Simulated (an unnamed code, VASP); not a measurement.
## Nb: VASP beside the unnamed code

The input INCAR:

```
SYSTEM = Nb
ALGO = Normal
DIPOL = 0.5 0.5 0.500
EDIFF = 1E-7
ENCUT = 520
GGA = PE
IDIPOL = 3
ISIF = 2
ISMEAR = -1
LASPH = .TRUE.
LCHARG = .FALSE.
LDIPOL = .TRUE.
LREAL = .FALSE.
LWAVE = .FALSE.
NBANDS = 48
NELM = 60
PREC = Accurate
SIGMA = 0.05
```

Contents of KPOINTS:

```
k-points
0
G
  10 10 1
  0 0 0
```

The input POSCAR:

```
Nb
1.0
    3.3112325465      0.0000000000      0.0000000000
    0.0000000000      3.3112325465      0.0000000000
    0.0000000000      0.0000000000     24.2781000000
Nb
6
Direct
    0.2500000000      0.2500000000      0.3295154611
    0.7500000000      0.7500000000      0.3977092767
    0.2500000000      0.2500000000      0.4659030922
    0.7500000000      0.7500000000      0.5340969078
    0.2500000000      0.2500000000      0.6022907233
    0.7500000000      0.7500000000      0.6704845389
```

Input for the unnamed code:

```yaml
crystal:
  lattice:
    - [3.3112325465, 0.0, 0.0]
    - [0.0, 3.3112325465, 0.0]
    - [0.0, 0.0, 24.2781]
  atoms:
    - { symbol: Nb, position: [0.25, 0.25, 0.3295154611] }
    - { symbol: Nb, position: [0.75, 0.75, 0.3977092767] }
    - { symbol: Nb, position: [0.25, 0.25, 0.4659030922] }
    - { symbol: Nb, position: [0.75, 0.75, 0.5340969078] }
    - { symbol: Nb, position: [0.25, 0.25, 0.6022907233] }
    - { symbol: Nb, position: [0.75, 0.75, 0.6704845389] }
kpoints:
  mp_grid: { grid: [10, 10, 1] }
scf:
  occupations: { method: fermi_dirac, width: 0.05 }
hamiltonian:
  xc: pbe
  pseudopotentials: { kind: all_electron, lapw: { basis_error: 0.001 } }
output:
  forces: true
  stress: true
  eigenvalues: true
  populations: true
  dos: { projected: true, de: 0.2, e_range: [-14, 8] }
efield:
  axis: 3
  amplitude: 0
  dipole_correction: true
```

Alike in both runs: task single point; functional PBE; k mesh 10 × 10 × 1; occupations fermi-dirac, width 0.05 eV; no spin polarisation.

```csv
,VASP,unnamed code
version,VASP 6.6.1,unnamed code
potentials or method,"VASP PAW PBE potentials, release 64 (Nb_sv), cutoff 520 eV","all-electron LAPW, scalar-relativistic"
```

```tsv
	VASP	unnamed code	unnamed code less VASP
rms of the force components (eV/Å)	0.564	0.561	-0.0033
```

Atom by atom the forces differ by 0.005 eV/Å (rms over components). The unnamed code ran all-electron here, and VASP with PAW potentials. The unnamed code's warnings: vacuum below fermi.

Time and hardware:

- unnamed code: 206 s of wall time on 2 threads of an Arm Neoverse V1, started by `dft run input.yaml --threads 2 --pin off --max-ram 5120MiB --backend cpu --events-out ev --progress --plain --runs-dir out`.

Each time is that of a single run on a shared host, so it is rough. A time includes anything else that the run computed. The unnamed code was a development build. These times show the scale of the cost.
